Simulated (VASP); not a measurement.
Here is a VASP 6.6.1 calculation.

The input INCAR:

```
ALGO     = Normal         # electronic algorithm
EDIFF    = 1E-7           # SCF threshold, eV
ENCUT    = 520            # plane-wave cutoff, eV
GGA      = PE             # functional
ISIF     = 2              # what is computed and relaxed
ISMEAR   = -1             # smearing method
LASPH    = True           # aspherical terms in the spheres
LCHARG   = False          # write CHGCAR
LREAL    = Auto         
LWAVE    = False          # write WAVECAR
NBANDS   = 70             # bands
NELM     = 60             # most SCF steps
PREC     = Accurate       # precision mode
SIGMA    = 0.02           # smearing width, eV
```

Contents of KPOINTS:

```
k-points
0
Gamma
  1 1 1
```

The input POSCAR:

```
H2CO
1.0
    7.8729940000      0.0000000000      0.0000000000
    0.0000000000      7.8729940000      0.0000000000
    0.0000000000      0.0000000000      7.8729940000
O C H
8 8 16
Direct
    1.1036843163      0.5784584619      0.9675353493
    0.4431732070      0.2112919177     -0.0453194807
    0.6971553643     -0.0434650401      0.3061986329
    1.0532968779      0.6236382245      0.4823831950
    0.5826373042      0.8096157574      0.8982859634
    0.9345745723      1.0635979146      0.8270424187
    0.4473266460      0.5153185688      0.4806938758
    0.1569161618      1.0560404339      0.3222535163
    0.9545796682      0.5549731144      0.9301289954
    0.3541346532      0.3327323760     -0.0845802753
    0.7632928464      0.0239680101      0.1823067565
    1.0513535257      0.4895723279      0.3928238736
    0.5252258544      0.8568785903      0.7614130025
    0.9719174179      0.9722349592      0.7083836213
    0.5079262095      0.5234222203      0.3335960881
    0.2671537664      0.9645377603      0.2490158128
    0.9097174468      0.5115080743      0.8077486151
    0.8559640716      0.5971171831      1.0267250299
    0.4044839867      0.4578055058     -0.0984758784
    0.2262163543      0.3178460443     -0.1375461483
    0.8990734656      0.0691858777      0.1882511278
    0.6978793582      0.0407595890      0.0524832103
    1.0084854631      0.3672681575      0.4405185626
    1.0904873038      0.5088915348      0.2565351885
    0.5269151736      0.9921257402      0.7268137128
    0.4807573840      0.7713710947      0.6558242011
    0.8728064571      0.8628102600      0.6645756367
    1.0954409466      0.9799067547      0.6347267634
    0.5522930667      0.6456247776      0.2762354449
    0.5423095712      0.3998478851      0.2645499285
    0.3551380834      0.8805290592      0.3380162617
    0.2723995471      0.9574629423      0.1103646211
```

Potentials or basis: VASP PAW PBE potentials, release 64 (O, C, H).

Run with:

```sh
$ cat potpaw_PBE.64/O/POTCAR potpaw_PBE.64/C/POTCAR potpaw_PBE.64/H/POTCAR > POTCAR
$ mpirun -np 1 vasp_gam > vasp.out
```

(1) Estimate the band gap on the k mesh.

(2) Predict the pressure.

(3) What does it give for the largest force?

Results:

(1) 2.20 eV.

(2) -1.8 GPa.

(3) 4.089 eV/Å.

Caveat: the k points lie up to 0.80 Å⁻¹ apart.

Time and hardware: the PBE single point behind this (32 atoms in its input) took 74 s of wall time on one MPI rank of Intel Xeon Platinum 8488C (Sapphire Rapids). The host was shared with other jobs.
